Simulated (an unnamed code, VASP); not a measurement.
# Li5GaSb2: VASP beside the unnamed code

```xyz
8
Lattice="0.0000 4.1760 4.1760 4.1760 0.0000 4.1760 4.1760 4.1760 0.0000" Properties=species:S:1:pos:R:3 pbc="T T T"
Li    7.2730    7.2730    7.2730
Li    5.2550    5.2550    7.2730
Li    5.2550    7.2730    5.2550
Li    7.2730    5.2550    5.2550
Li    2.0880    2.0880    2.0880
Ga    6.2640    6.2640    6.2640
Sb    4.1760    4.1760    4.1760
Sb    0.0000    0.0000    0.0000
```

Alike in both runs: task relaxation of cell and atoms; functional PBE; k mesh 4 × 4 × 4; occupations gaussian, width 0.1 eV; no spin polarisation.

|  | VASP | unnamed code |
| --- | --- | --- |
| version | VASP 6.6.1 | unnamed code |
| potentials or method | VASP PAW PBE potentials, release 64 (Li_sv, Ga_d, Sb), cutoff 600 eV | scalar-relativistic, plane waves, PAW |
| valence electrons in the cell | 38 | 58 |

```csv
,VASP,unnamed code,unnamed code less VASP
"gap on the k mesh at the Fermi level, each at its own relaxed structure (eV)",none,none,-
relaxed volume (Å³/atom),36.74,41.52,+4.772
relaxed length of the cell vector where the two differ most in proportion (Å),7.463,7.773,+0.3100
```

A gap of «none» marks a metal or a gap that the smearing closes. One of these differences is far larger than is usual between the two programs; its cause wasn't traced. VASP's potentials hold 38 valence electrons a cell and the unnamed code's 58, so a difference there can come from the potentials and not from the codes.

Neither program's run includes spin-orbit coupling. Noted on VASP's run: the cutoff is under 1.25 times that of the potentials, so the pressure is a little rough; the volume moved by over 15 %.

How long it took:

- unnamed code: 66 s of wall time on 1 thread of an Arm Neoverse V2, started by `dft run input.yaml --threads 1 --pin off --max-ram 2048MiB --backend cpu --events-out ev --progress --plain --runs-dir out`.

Each time is that of a single run on a host shared with other jobs, which can slow it. The unnamed code's time covers its whole relaxation, of 11 steps. The unnamed code was a development build. These times show the scale of the cost.
